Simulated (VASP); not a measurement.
# V2N (P-31m) in VASP: single point with PBE+D3(BJ)

Aim: the single point of V2N with PBE+D3(BJ).

Program: VASP 6.6.1. These are calculated values, not measurements. Logs are shortened: lines on timing, memory, paths and dates and some standing lists are left out, and cuts for length are marked.

## Step 1: The cell of the first run

Symmetry: P-31m, No. 162, trigonal system. The conventional cell has a = 4.850 Å, b = 4.850 Å, c = 4.491 Å, α = 90.00°, β = 90.00°, γ = 120.00°. Within 2.6 Å of V (site symmetry m) lie 3 N at 1.97 Å. Within 2.6 Å of N (site symmetry -3m) lie 6 V at 1.97 Å. N (site symmetry 32) has 6 V at 1.97 Å within 2.6 Å.

## Step 2: Single point, PBE+D3(BJ)

INCAR

```
SYSTEM = V2N
PREC = Accurate
ENCUT = 520
EDIFF = 1E-6
ISMEAR = 0
SIGMA = 0.1
LREAL = .FALSE.
LASPH = .TRUE.
NELM = 100
ALGO = Fast
ISIF = 2
LWAVE = .FALSE.
LCHARG = .TRUE.
GGA = PE
IVDW = 12
LELF = .TRUE.
LVHAR = .TRUE.
NBANDS = 56
```

KPOINTS

```
Automatic mesh
0
G
  12 12 8
  0 0 0
```

POSCAR

```
V2N
1.0
    4.8499141777      0.0000000029      0.0000000000
   -2.4249570913      4.2001488827      0.0000000000
    0.0000000000      0.0000000000      4.4907659889
V N
6 3
Direct
    0.6638676765      0.0000000000      0.7539424411
    0.6638676765      0.6638676765      0.2460575589
    0.0000000000      0.3361323235      0.2460575589
    0.0000000000      0.6638676765      0.7539424411
    0.3361323235      0.3361323235      0.7539424411
    0.3361323235      0.0000000000      0.2460575589
    0.0000000000      0.0000000000      0.0000000000
    0.3333333333      0.6666666667      0.5000000000
    0.6666666667      0.3333333333      0.5000000000
```

Potentials or basis: VASP PAW PBE potentials, release 64 (V_sv, N).

Started as:

```
$ cat potpaw_PBE.64/V_sv/POTCAR potpaw_PBE.64/N/POTCAR > POTCAR
$ mpirun -np 1 vasp_std > vasp.out
```

OUTCAR:

```text
SYSTEM = V2N
   PREC = Accurate
   ENCUT = 520
   EDIFF = 1E-6
   ISMEAR = 0
   LREAL = .FALSE.
   LASPH = .TRUE.
   NELM = 100
   ISIF = 2
   GGA = PE
   IVDW = 12
 IVDW          = 12

 ion  position               nearest neighbor table
   1  0.664  0.000  0.754-   7 1.97   9 1.97   8 1.97   6 2.72   2 2.75   3 2.75   6 2.78   5 2.79
                             4 2.79   5 2.79   4 2.79   2 2.80   3 2.80   4 2.82   5 2.82
   2  0.664  0.664  0.246-   7 1.97   8 1.97   9 1.97   5 2.72   4 2.75   1 2.75   5 2.78   3 2.79
                             6 2.79   3 2.79   6 2.79   4 2.80   1 2.80   6 2.82   3 2.82
   3  0.000  0.336  0.246-   7 1.97   9 1.97   8 1.97   4 2.72   5 2.75   1 2.75   4 2.78   2 2.79
                             2 2.79   6 2.79   6 2.79   5 2.80   1 2.80   6 2.82   2 2.82
   4  0.000  0.664  0.754-   7 1.97   8 1.97   9 1.97   3 2.72   2 2.75   6 2.75   3 2.78   5 2.79
                             5 2.79   1 2.79   1 2.79   2 2.80   6 2.80   1 2.82   5 2.82
   5  0.336  0.336  0.754-   7 1.97   9 1.97   8 1.97   2 2.72   3 2.75   6 2.75   2 2.78   4 2.79
                             1 2.79   4 2.79   1 2.79   3 2.80   6 2.80   1 2.82   4 2.82
   6  0.336  0.000  0.246-   7 1.97   8 1.97   9 1.97   1 2.72   5 2.75   4 2.75   1 2.78   2 2.79
                             3 2.79   2 2.79   3 2.79   5 2.80   4 2.80   3 2.82   2 2.82
   7  0.000  0.000  0.000-   1 1.97   6 1.97   4 1.97   3 1.97   5 1.97   2 1.97
   8  0.333  0.667  0.500-   4 1.97   6 1.97   3 1.97   1 1.97   2 1.97   5 1.97
   9  0.667  0.333  0.500-   3 1.97   1 1.97   4 1.97   6 1.97   5 1.97   2 1.97

  LATTYP: Found a hexagonal cell.
 ALAT       =     4.8499141777
 C/A-ratio  =     0.9259475167

  Lattice vectors:

 A1 = (   4.8499141777,   0.0000000029,   0.0000000000)
 A2 = (  -2.4249570913,   4.2001488827,   0.0000000000)
 A3 = (   0.0000000000,   0.0000000000,   4.4907659889)

Analysis of symmetry for initial positions (statically):
=====================================================================
 Subroutine PRICEL returns:
 Original cell was already a primitive cell.

 Routine SETGRP: Setting up the symmetry group for a
 hexagonal supercell.

 Subroutine GETGRP returns: Found 12 space group operations
 (whereof 12 operations were pure point group operations)
 out of a pool of 24 trial point group operations.

The static configuration has the point symmetry D_3d.

Analysis of symmetry for dynamics (positions and initial velocities):
=====================================================================
 Subroutine PRICEL returns:
 Original cell was already a primitive cell.

 Routine SETGRP: Setting up the symmetry group for a
 hexagonal supercell.

 Subroutine GETGRP returns: Found 12 space group operations
 (whereof 12 operations were pure point group operations)
 out of a pool of 24 trial point group operations.

The dynamic configuration has the point symmetry D_3d.

 Subroutine INISYM returns: Found 12 space group operations
 (whereof 12 operations are pure point group operations),
 and found     1 'primitive' translations

----------------------------------------------------------------------------------------

                                     Primitive cell

  volume of cell :      91.4785

  direct lattice vectors                    reciprocal lattice vectors
     4.849914178  0.000000003  0.000000000     0.206189216  0.119043399  0.000000000
    -2.424957091  4.200148883  0.000000000    -0.000000000  0.238086798  0.000000000
     0.000000000  0.000000000  4.490765989     0.000000000  0.000000000  0.222679160

  length of vectors
     4.849914178  4.849914178  4.490765989     0.238086798  0.238086798  0.222679160

  position of ions in fractional coordinates (direct lattice)
     0.663867676  0.000000000  0.753942441
     0.663867676  0.663867676  0.246057559
     0.000000000  0.336132324  0.246057559
     0.000000000  0.663867676  0.753942441
     0.336132324  0.336132324  0.753942441
     0.336132324  0.000000000  0.246057559
     0.000000000  0.000000000  0.000000000
     0.333333333  0.666666667  0.500000000
     0.666666667  0.333333333  0.500000000

  ion indices of the primitive-cell ions
   primitive index   ion index
                 1           1
                 2           2
                 3           3
                 4           4
                 5           5
                 6           6
                 7           7
                 8           8
                 9           9

----------------------------------------------------------------------------------------

 KPOINTS: Automatic mesh

Automatic generation of k-mesh.
 Grid dimensions read from file:
 generate k-points for:   12   12    8

 Generating k-lattice:

  Cartesian coordinates                     Fractional coordinates (reciprocal lattice)
     0.017182435  0.009920283  0.000000000     0.083333333 -0.000000000  0.000000000
    -0.000000000  0.019840567  0.000000000     0.000000000  0.083333333  0.000000000
     0.000000000  0.000000000  0.027834895     0.000000000  0.000000000  0.125000000

  Length of vectors
     0.019840567  0.019840567  0.027834895

  Shift w.r.t. Gamma in fractional coordinates (k-lattice)
     0.000000000  0.000000000  0.000000000

 Subroutine IBZKPT returns following result:
 ===========================================

 Found    131 irreducible k-points:

 Following reciprocal coordinates:
            Coordinates               Weight
  0.000000  0.000000  0.000000      1.000000
  0.083333 -0.000000  0.000000      6.000000
  0.166667 -0.000000  0.000000      6.000000
  0.250000  0.000000  0.000000      6.000000
  0.333333 -0.000000  0.000000      6.000000
  0.416667  0.000000  0.000000      6.000000
[... 16 lines left out ...]
  0.250000  0.000000  0.125000     12.000000
  0.333333 -0.000000  0.125000     12.000000
 [... further k-points ...]
   k-points           NKPTS =    131   k-points in BZ     NKDIM =    131   number of bands    NBANDS=     56
   number of dos      NEDOS =    301   number of ions     NIONS =      9
   total plane-waves  NPLWV =  46656
   dimension x,y,z NGX =    36 NGY =   36 NGZ =   36
   dimension x,y,z NGXF=    72 NGYF=   72 NGZF=   72
   ions per type =               6   3
   NGX,Y,Z   is equivalent  to a cutoff of  12.34, 12.34, 13.33 a.u.
   NGXF,Y,Z  is equivalent  to a cutoff of  24.68, 24.68, 26.65 a.u.
 SYSTEM =  V2N
   PREC   = accura    normal or accurate (medium, high low for compatibility)
   ISTART =      0    job   : 0-new  1-cont  2-samecut
   ICHARG =      2    charge: 1-file 2-atom 10-const
   ISPIN  =      1    spin polarized calculation?
   LNONCOLLINEAR =      F non collinear calculations
   LSORBIT =      F    spin-orbit coupling
   LASPH  =      T    aspherical Exc in radial PAW
   ENCUT  =  520.0 eV  38.22 Ry    6.18 a.u.   9.02  9.02  8.35*2*pi/ulx,y,z
   NELM   =    100;   NELMIN=  2; NELMDL= -5     # of ELM steps
   EDIFF  = 0.1E-05   stopping-criterion for ELM
   LREAL  =      F    real-space projection
   EDIFFG = 0.1E-04   stopping-criterion for IOM
   NSW    =      0    number of steps for IOM
   IBRION =     -1    ionic relax: 0-MD 1-quasi-New 2-CG
   NFREE  =      0    steps in history (QN), initial steepest desc. (CG)
   ISIF   =      2    stress and relaxation
   ISYM   =      2    0-nonsym 1-usesym 2-fastsym
   POTIM  = 0.5000    time-step for ionic-motion
   TEBEG  =    0.0;   TEEND  =   0.0 temperature during run
   PSTRESS=    0.0 pullay stress
   NELECT =      93.0000    total number of electrons
   NUPDOWN=      -1.0000    fix difference up-down
   EMIN   =  10.00;   EMAX   =-10.00  energy-range for DOS
   EFERMI =   0.00;   METHOD = LEGACY
   ISMEAR =     0;   SIGMA  =   0.10  broadening in eV -4-tet -1-fermi 0-gaus
   EFERMI_NEDOS =   21; number of points for ismear=-14 and -15
   IALGO  =     68    algorithm
   IMIX   =      4    mixing-type and parameters
     AMIX     =   0.40;   BMIX     =  1.00
     AMIX_MAG =   1.60;   BMIX_MAG =  1.00
  volume/ion in A,a.u.               =      10.16        68.59
  Fermi-wavevector in a.u.,A,eV,Ry     =   1.646125  3.110725 36.868072  2.709727
  Thomas-Fermi vector in A             =   2.735806
   LORBIT       =      0    0 simple, 1 ext, 2 COOP (PROOUT), +10 PAW based schemes
   GGA     = PE    functional components
   LHFCALC =     F    Hartree Fock is set to
   AEXX    =    0.0000 exact exchange contribution
   IVDW    =    12    specifies the selected vdW correction
   LEPSILON=     F    determine dielectric tensor
   LRPA    =     F    only Hartree local field effects (RPA)
 non-spin polarized calculation
 RMM-DIIS sequential band-by-band and
 Gauss-broadening in eV      SIGMA  =   0.10
  energy-cutoff  :      520.00
  volume of cell :       91.48
 maximum number of plane-waves:      2484
   NGX = 17   NGY = 17   NGZ = 17

 number of electron      93.0000015 magnetization

 Free energy of the ion-electron system (eV)
  ---------------------------------------------------
  ext. energy  EPLUGINS =         0.00000000
  ---------------------------------------------------
  free energy    TOTEN  =       -87.72461050 eV

  energy without entropy =      -87.70139140  energy(sigma->0) =      -87.71300095

 E-fermi :  11.1684     XC(G=0): -13.3634

 val. band max:       11.1665377965   @ k =  -0.1667   0.3333   0.1250
 cond. band min:      11.1693427793   @ k =   0.3333   0.2500   0.1250
 fundamental gap:      0.0028049828
 Fermi energy:        11.1683858640

 k-point     1 :       0.0000    0.0000    0.0000
  band No.  band energies     occupation
      1     -53.4726      2.00000
      2     -53.3398      2.00000
      3     -53.3221      2.00000
      4     -53.3221      2.00000
      5     -53.3182      2.00000
      6     -53.3182      2.00000
[... 1405 lines left out ...]
     55      13.0157      0.00000
     56      13.3529      0.00000

 [... further k-points ...]

------------------------ aborting loop because EDIFF is reached ----------------------------------------

 Edisp (eV)   -4.86527

 E8    (eV) :    -2.1265

  FORCE on cell =-STRESS in cart. coord.  units (eV):
  Direction    XX          YY          ZZ          XY          YZ          ZX
  --------------------------------------------------------------------------------------
  -------------------------------------------------------------------------------------
  Total       0.45521     0.45521     0.42179     0.00000    -0.00000     0.00000
  in kB       7.97263     7.97263     7.38726     0.00000    -0.00000     0.00000
  external pressure =        7.78 kB  Pullay stress =        0.00 kB

 VOLUME and BASIS-vectors are now :
 -----------------------------------------------------------------------------
  energy-cutoff  :      520.00
  volume of cell :       91.48
      direct lattice vectors                 reciprocal lattice vectors
     4.849914178  0.000000003  0.000000000     0.206189216  0.119043399  0.000000000
    -2.424957091  4.200148883  0.000000000    -0.000000000  0.238086798  0.000000000
     0.000000000  0.000000000  4.490765989     0.000000000  0.000000000  0.222679160

 POSITION                                       TOTAL-FORCE (eV/Angst)
 -----------------------------------------------------------------------------------
      3.21970      0.00000      3.38578         0.000646      0.000000      0.023268
      1.60985      2.78834      1.10499         0.000323      0.000559     -0.023268
     -0.81511      1.41181      1.10499         0.000323     -0.000559     -0.023268
     -1.60985      2.78834      3.38578        -0.000323      0.000559      0.023268
      0.81511      1.41181      3.38578        -0.000323     -0.000559      0.023268
      1.63021      0.00000      1.10499        -0.000646     -0.000000     -0.023268
      0.00000      0.00000      0.00000        -0.000000      0.000000      0.000000
     -0.00000      2.80010      2.24538        -0.000000      0.000000      0.000000
      2.42496      1.40005      2.24538         0.000000      0.000000     -0.000000
 -----------------------------------------------------------------------------------
    total drift:                                0.000000      0.000000      0.000000

  FREE ENERGIE OF THE ION-ELECTRON SYSTEM (eV)
  ---------------------------------------------------
  free  energy   TOTEN  =       -92.5898842788 eV

  energy  without entropy=      -92.5666651738  energy(sigma->0) =      -92.57827473
```

Wall time 6.2 min (1 thread of Intel Xeon 6975P-C (Granite Rapids), shared host); peak memory 0.56 GiB.

What came out:

```
Free energy                : -92.5899 eV
Pressure                   : 0.8 GPa
Largest force              : 0.023 eV/Å
Band gap on the k mesh     : zero (an odd number of electrons rules out a gap without spin polarisation)
Dispersion energy per atom : -0.541 eV
```

Forces on the atoms (eV/Å):
```
V    0.001  0.000  0.023
V    0.000  0.001 -0.023
V    0.000 -0.001 -0.023
V    0.000  0.001  0.023
V    0.000 -0.001  0.023
V   -0.001  0.000 -0.023
N    0.000  0.000  0.000
N    0.000  0.000  0.000
N    0.000  0.000  0.000
```

Levels at points of the mesh, in eV from the Fermi level:
| k point | band 43 | band 44 | band 45 | band 46 | band 47 | band 48 | band 49 | band 50 | band 51 | band 52 |
| --- | --- | --- | --- | --- | --- | --- | --- | --- | --- | --- |
| (0.00, 0.00, 0.00) | -1.37 | -0.60 | -0.38 | -0.38 | -0.27 | -0.27 | 0.16 | 0.16 | 0.21 | 1.51 |
| (0.50, 0.00, 0.00) | -1.42 | -1.42 | -0.96 | 0.32 | 0.37 | 0.46 | 0.50 | 1.06 | 1.27 | 1.32 |
| (0.00, 0.00, 0.50) | -1.38 | -1.38 | -1.05 | -1.05 | -0.58 | 0.47 | 0.61 | 0.61 | 1.23 | 1.23 |
| (0.50, 0.00, 0.50) | -1.57 | -0.81 | -0.74 | -0.38 | 0.07 | 0.10 | 0.15 | 0.50 | 0.51 | 1.42 |

Caveat: the run has no spin polarisation. With open d or f shells a metallic result of PBE can be an artefact of self-interaction; +U or a hybrid may open a gap.
